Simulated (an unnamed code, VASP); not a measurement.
## Cu6H in VASP and in the unnamed code

```
Cu H
1.0
     5.13324    0.00000    0.00000
     0.00000    5.13324    0.00000
     0.00000    0.00000   21.52891
Cu H
12 2
Direct
  0.25000 0.25000 0.18580
  0.25000 0.75000 0.18580
  0.75000 0.25000 0.18580
  0.75000 0.75000 0.18580
  0.00000 0.00000 0.26776
  0.00000 0.50000 0.26776
  0.50000 0.00000 0.26776
  0.50000 0.50000 0.26776
  0.25000 0.25000 0.34971
  0.25000 0.75000 0.34971
  0.75000 0.25000 0.34971
  0.75000 0.75000 0.34971
  0.17695 0.00000 0.44493
  0.32305 0.00000 0.44493
```

Alike in both runs: task single point; functional PBE; k mesh 5 × 5 × 1; occupations gaussian, width 0.1 eV; no spin polarisation.

```csv
,VASP,unnamed code
version,VASP 6.6.1,unnamed code
potentials or method,"VASP PAW PBE potentials, release 64 (Cu, H)","scalar-relativistic, plane waves, PAW"
plane-wave cutoff (eV),520,420
valence electrons in the cell,134,230
```

```tsv
	VASP	unnamed code	unnamed code less VASP
gap on the k mesh at the Fermi level (eV)	none	none	-
rms of the force components (eV/Å)	0.107	0.111	+0.0034
work function, face that differs most (eV)	4.56	4.59	+0.025
```

Atom by atom the forces differ by 0.011 eV/Å (rms over components). A gap of «none» marks a metal or a gap that the smearing closes. VASP's potentials hold 134 valence electrons a cell and the unnamed code's 230, so a difference there can come from the potentials and not from the codes. The unnamed code's warnings: xc potential rough in thin density.

Run times:

- unnamed code: 24 s of wall time on 4 threads of an Arm Neoverse V2, started by `dft run input.yaml --threads 4 --pin off --max-ram 12288MiB --backend cpu --events-out ev --progress --plain --runs-dir out`.

Each time is that of a single run on a shared host, so it is rough. A run may also have computed things that aren't shown. The unnamed code was a development build. These times show the scale of the cost.
